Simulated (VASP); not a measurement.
# ZrH2Cl4 (P-6m2) in VASP: single point with PBE

Aim: the single point of ZrH2Cl4 with PBE.

All numbers are computed with VASP 6.6.1; they aren't measurements. Logs are shortened: lines on timing, memory, paths and dates and some standing lists are left out, and cuts for length are marked.

### 1 The cell of the first run

The structure is hexagonal, space group P-6m2 (No. 187). The conventional cell has a = 3.539 Å, b = 3.539 Å, c = 14.887 Å, α = 90.00°, β = 90.00°, γ = 120.00°. Zr (site symmetry -6m2) has 6 Cl at 2.63 Å and 6 Zr at 3.54 Å within 3.6 Å. H (site symmetry 3m) has 1 Cl at 1.28 Å within 1.7 Å. Within 1.7 Å of Cl (site symmetry 3m) lie 1 H at 1.28 Å. Within 3.6 Å of Cl (site symmetry 3m) lie 3 Zr at 2.63 Å and 3 H at 3.29 Å and 7 Cl at 3.32 to 3.54 Å.

### 2 Single point, PBE

Contents of INCAR:

```
SYSTEM = ZrH2Cl4
PREC = Accurate
ENCUT = 500
EDIFF = 1E-6
ISMEAR = 0
SIGMA = 0.15
LREAL = .False.
LASPH = .True.
NELM = 120
ALGO = Normal
ISIF = 2
LWAVE = .False.
LCHARG = .False.
GGA = PE
NBANDS = 30
GGA_COMPAT = .False.
```

Contents of KPOINTS:

```
regular mesh
0
Gamma
  4 4 1
  0 0 0
```

Contents of POSCAR:

```
ZrH2Cl4
1.0
    3.5391298237      0.0000000000      0.0000000000
   -1.7695649118      3.0649763346      0.0000000000
    0.0000000000      0.0000000000     14.8874731212
Zr H Cl
1 2 4
Direct
    0.0000000000      0.0000000000      0.0000000000
    0.6666666667      0.3333333333      0.2844645541
    0.6666666667      0.3333333333      0.7155354459
    0.6666666667      0.3333333333      0.3707283528
    0.6666666667      0.3333333333      0.6292716472
    0.3333333333      0.6666666667      0.8886156907
    0.3333333333      0.6666666667      0.1113843093
```

Potentials or basis: VASP PAW PBE potentials, release 64 (Zr_sv, H, Cl).

On the command line:

```
$ cat potpaw_PBE.64/Zr_sv/POTCAR potpaw_PBE.64/H/POTCAR potpaw_PBE.64/Cl/POTCAR > POTCAR
$ mpirun -np 1 vasp_std > vasp.out
```

OUTCAR:

```text
SYSTEM = ZrH2Cl4
   PREC = Accurate
   ENCUT = 500
   EDIFF = 1E-6
   ISMEAR = 0
   LREAL = .False.
   LASPH = .True.
   NELM = 120
   ISIF = 2
   GGA = PE

 ion  position               nearest neighbor table
   1  0.000  0.000  0.000-   6 2.63   7 2.63   6 2.63   7 2.63   6 2.63   7 2.63
   2  0.667  0.333  0.284-   4 1.28
   3  0.667  0.333  0.716-   5 1.28
   4  0.667  0.333  0.371-   2 1.28
   5  0.667  0.333  0.629-   3 1.28
   6  0.333  0.667  0.889-   1 2.63   1 2.63   1 2.63
   7  0.333  0.667  0.111-   1 2.63   1 2.63   1 2.63

  LATTYP: Found a hexagonal cell.
 ALAT       =     3.5391298237
 C/A-ratio  =     4.2065349006

  Lattice vectors:

 A1 = (   3.5391298237,   0.0000000000,   0.0000000000)
 A2 = (  -1.7695649118,   3.0649763346,   0.0000000000)
 A3 = (   0.0000000000,   0.0000000000,  14.8874731212)

Analysis of symmetry for initial positions (statically):
=====================================================================
 Subroutine PRICEL returns:
 Original cell was already a primitive cell.

 Routine SETGRP: Setting up the symmetry group for a
 hexagonal supercell.

 Subroutine GETGRP returns: Found 12 space group operations
 (whereof 12 operations were pure point group operations)
 out of a pool of 24 trial point group operations.

The static configuration has the point symmetry D_3h.

Analysis of symmetry for dynamics (positions and initial velocities):
=====================================================================
 Subroutine PRICEL returns:
 Original cell was already a primitive cell.

 Routine SETGRP: Setting up the symmetry group for a
 hexagonal supercell.

 Subroutine GETGRP returns: Found 12 space group operations
 (whereof 12 operations were pure point group operations)
 out of a pool of 24 trial point group operations.

The dynamic configuration has the point symmetry D_3h.

 Subroutine INISYM returns: Found 12 space group operations
 (whereof 12 operations are pure point group operations),
 and found     1 'primitive' translations

----------------------------------------------------------------------------------------

                                     Primitive cell

  volume of cell :     161.4896

  direct lattice vectors                    reciprocal lattice vectors
     3.539129824  0.000000000  0.000000000     0.282555331  0.163133397  0.000000000
    -1.769564912  3.064976335  0.000000000     0.000000000  0.326266793  0.000000000
     0.000000000  0.000000000 14.887473121     0.000000000  0.000000000  0.067170566

  length of vectors
     3.539129824  3.539129824 14.887473121     0.326266793  0.326266793  0.067170566

  position of ions in fractional coordinates (direct lattice)
     0.000000000  0.000000000  0.000000000
     0.666666667  0.333333333  0.284464554
     0.666666667  0.333333333  0.715535446
     0.666666667  0.333333333  0.370728353
     0.666666667  0.333333333  0.629271647
     0.333333333  0.666666667  0.888615691
     0.333333333  0.666666667  0.111384309

  ion indices of the primitive-cell ions
   primitive index   ion index
                 1           1
                 2           2
                 3           3
                 4           4
                 5           5
                 6           6
                 7           7

----------------------------------------------------------------------------------------

 KPOINTS: regular mesh

Automatic generation of k-mesh.
 Grid dimensions read from file:
 generate k-points for:    4    4    1

 Generating k-lattice:

  Cartesian coordinates                     Fractional coordinates (reciprocal lattice)
     0.070638833  0.040783349  0.000000000     0.250000000  0.000000000  0.000000000
     0.000000000  0.081566698  0.000000000     0.000000000  0.250000000  0.000000000
     0.000000000  0.000000000  0.067170566     0.000000000  0.000000000  1.000000000

  Length of vectors
     0.081566698  0.081566698  0.067170566

  Shift w.r.t. Gamma in fractional coordinates (k-lattice)
     0.000000000  0.000000000  0.000000000

 Subroutine IBZKPT returns following result:
 ===========================================

 Found      4 irreducible k-points:

 Following reciprocal coordinates:
            Coordinates               Weight
  0.000000  0.000000  0.000000      1.000000
  0.250000  0.000000  0.000000      6.000000
  0.500000  0.000000  0.000000      3.000000
  0.250000  0.250000  0.000000      6.000000
   k-points           NKPTS =      4   k-points in BZ     NKDIM =      4   number of bands    NBANDS=     30
   number of dos      NEDOS =    301   number of ions     NIONS =      7
   total plane-waves  NPLWV =  87808
   dimension x,y,z NGX =    28 NGY =   28 NGZ =  112
   dimension x,y,z NGXF=    56 NGYF=   56 NGZF=  224
   ions per type =               1   2   4
   NGX,Y,Z   is equivalent  to a cutoff of  13.15, 13.15, 12.51 a.u.
   NGXF,Y,Z  is equivalent  to a cutoff of  26.31, 26.31, 25.01 a.u.
 SYSTEM =  ZrH2Cl4
   PREC   = accura    normal or accurate (medium, high low for compatibility)
   ISTART =      0    job   : 0-new  1-cont  2-samecut
   ICHARG =      2    charge: 1-file 2-atom 10-const
   ISPIN  =      1    spin polarized calculation?
   LNONCOLLINEAR =      F non collinear calculations
   LSORBIT =      F    spin-orbit coupling
   LASPH  =      T    aspherical Exc in radial PAW
   ENCUT  =  500.0 eV  36.75 Ry    6.06 a.u.   6.45  6.45 27.14*2*pi/ulx,y,z
   NELM   =    120;   NELMIN=  2; NELMDL= -5     # of ELM steps
   EDIFF  = 0.1E-05   stopping-criterion for ELM
   LREAL  =      F    real-space projection
   EDIFFG = 0.1E-04   stopping-criterion for IOM
   NSW    =      0    number of steps for IOM
   IBRION =     -1    ionic relax: 0-MD 1-quasi-New 2-CG
   NFREE  =      0    steps in history (QN), initial steepest desc. (CG)
   ISIF   =      2    stress and relaxation
   ISYM   =      2    0-nonsym 1-usesym 2-fastsym
   POTIM  = 0.5000    time-step for ionic-motion
   TEBEG  =    0.0;   TEEND  =   0.0 temperature during run
   PSTRESS=    0.0 pullay stress
   NELECT =      42.0000    total number of electrons
   NUPDOWN=      -1.0000    fix difference up-down
   EMIN   =  10.00;   EMAX   =-10.00  energy-range for DOS
   EFERMI =   0.00;   METHOD = LEGACY
   ISMEAR =     0;   SIGMA  =   0.15  broadening in eV -4-tet -1-fermi 0-gaus
   EFERMI_NEDOS =   21; number of points for ismear=-14 and -15
   IALGO  =     38    algorithm
   IMIX   =      4    mixing-type and parameters
     AMIX     =   0.40;   BMIX     =  1.00
     AMIX_MAG =   1.60;   BMIX_MAG =  1.00
  volume/ion in A,a.u.               =      23.07       155.68
  Fermi-wavevector in a.u.,A,eV,Ry     =   1.044984  1.974734 14.857453  1.091992
  Thomas-Fermi vector in A             =   2.179760
   LORBIT       =      0    0 simple, 1 ext, 2 COOP (PROOUT), +10 PAW based schemes
   GGA     = PE    functional components
   LHFCALC =     F    Hartree Fock is set to
   AEXX    =    0.0000 exact exchange contribution
   IVDW    =     0    specifies the selected vdW correction
   LEPSILON=     F    determine dielectric tensor
   LRPA    =     F    only Hartree local field effects (RPA)
 non-spin polarized calculation
 Gauss-broadening in eV      SIGMA  =   0.15
  energy-cutoff  :      500.00
  volume of cell :      161.49
 maximum number of plane-waves:      4133
 NGX is ok and might be reduce to    28
   NGX = 13   NGY = 13   NGZ = 55

 number of electron      42.0000002 magnetization

 Free energy of the ion-electron system (eV)
  ---------------------------------------------------
  ext. energy  EPLUGINS =         0.00000000
  ---------------------------------------------------
  free energy    TOTEN  =       -28.96365174 eV

  energy without entropy =      -28.96365174  energy(sigma->0) =      -28.96365174

 E-fermi :   2.2285     XC(G=0):  -7.7654

 val. band max:        1.5845605751   @ k =   0.0000   0.0000   0.0000
 cond. band min:       2.8966538277   @ k =   0.0000   0.0000   0.0000
 fundamental gap:      1.3120932526
 Fermi energy:         2.2284656920

 k-point     1 :       0.0000    0.0000    0.0000
  band No.  band energies     occupation
      1     -48.0483      2.00000
      2     -26.2707      2.00000
      3     -25.9026      2.00000
      4     -25.9026      2.00000
      5     -15.9571      2.00000
      6     -15.3749      2.00000
[... 22 lines left out ...]
     29       7.3478      0.00000
     30       8.6004      0.00000

 k-point     2 :       0.2500    0.0000    0.0000
  band No.  band energies     occupation
      1     -48.0337      2.00000
      2     -26.2227      2.00000
      3     -26.0849      2.00000
      4     -25.9409      2.00000
      5     -15.6349      2.00000
      6     -15.3239      2.00000
[... 22 lines left out ...]
     29       8.7119      0.00000
     30       8.8021      0.00000

 k-point     3 :       0.5000    0.0000    0.0000
  band No.  band energies     occupation
      1     -48.0190      2.00000
      2     -26.2594      2.00000
      3     -26.1740      2.00000
      4     -25.9788      2.00000
      5     -15.3012      2.00000
      6     -15.2698      2.00000
[... 22 lines left out ...]
     29       7.8228      0.00000
     30       8.4952      0.00000

 k-point     4 :       0.2500    0.2500    0.0000
  band No.  band energies     occupation
      1     -48.0190      2.00000
      2     -26.1962      2.00000
      3     -26.1741      2.00000
      4     -26.0450      2.00000
      5     -15.3020      2.00000
      6     -15.2666      2.00000
[... 22 lines left out ...]
     29       8.1116      0.00000
     30       8.4848      0.00000

------------------------ aborting loop because EDIFF is reached ----------------------------------------

  FORCE on cell =-STRESS in cart. coord.  units (eV):
  Direction    XX          YY          ZZ          XY          YZ          ZX
  --------------------------------------------------------------------------------------
  -------------------------------------------------------------------------------------
  Total       -0.2116118     -0.2116118     -0.1681067     -0.0000000     -0.0000000      0.0000000
  in kB       -2.0994517     -2.0994517     -1.6678265     -0.0000000     -0.0000000      0.0000000
  external PRESSURE =      -1.9555767 kB  Pullay stress =       0.0000000 kB

 VOLUME and BASIS-vectors are now :
 -----------------------------------------------------------------------------
  energy-cutoff  :      500.00
  volume of cell :      161.49
      direct lattice vectors                 reciprocal lattice vectors
     3.539129824  0.000000000  0.000000000     0.282555331  0.163133397  0.000000000
    -1.769564912  3.064976335  0.000000000     0.000000000  0.326266793  0.000000000
     0.000000000  0.000000000 14.887473121     0.000000000  0.000000000  0.067170566

 POSITION                                       TOTAL-FORCE (eV/Angst)
 -----------------------------------------------------------------------------------
      0.00000      0.00000      0.00000         0.000000     -0.000000     -0.000000
      1.76956      1.02166      4.23496         0.000000     -0.000000      0.131867
      1.76956      1.02166     10.65251         0.000000     -0.000000     -0.131867
      1.76956      1.02166      5.51921        -0.000000      0.000000     -0.120008
      1.76956      1.02166      9.36826        -0.000000      0.000000      0.120008
     -0.00000      2.04332     13.22924        -0.000000     -0.000000      0.002205
     -0.00000      2.04332      1.65823        -0.000000     -0.000000     -0.002205
 -----------------------------------------------------------------------------------
    total drift:                               -0.000000      0.000000     -0.000000

  FREE ENERGIE OF THE ION-ELECTRON SYSTEM (eV)
  ---------------------------------------------------
  free  energy   TOTEN  =       -28.9636517441 eV

  energy  without entropy=      -28.9636517441  energy(sigma->0) =      -28.96365174
```

It took 24 s on 1 thread of Intel Xeon (Emerald Rapids), shared host; peak memory 0.27 GiB.

What came out:

```yaml
Free_energy: -28.9637 eV
Pressure: -0.2 GPa
Largest_force: 0.132 eV/Å
Band_gap_on_the_k_mesh: 1.31 eV
```

Forces on the atoms (eV/Å):
```
Zr   0.000  0.000  0.000
H    0.000  0.000  0.132
H    0.000  0.000 -0.132
Cl   0.000  0.000 -0.120
Cl   0.000  0.000  0.120
Cl   0.000  0.000  0.002
Cl   0.000  0.000 -0.002
```

Levels at points of the mesh, in eV from the valence-band top:
| k point | band 18 | band 19 | band 20 | band 21 | band 22 | band 23 | band 24 | band 25 |
| --- | --- | --- | --- | --- | --- | --- | --- | --- |
| (0.00, 0.00, 0.00) | -0.71 | -0.67 | -0.67 | 0.00 | 1.31 | 1.31 | 1.89 | 1.89 |
| (0.50, 0.00, 0.00) | -2.77 | -1.17 | -1.13 | -0.76 | 2.40 | 2.72 | 3.02 | 3.04 |

Caveat: the k points lie up to 0.51 Å⁻¹ apart; this functional lacks dispersion, which binds layers or chains, so the pressure and a relaxed spacing across them are unreliable. A k mesh can miss the band edges.
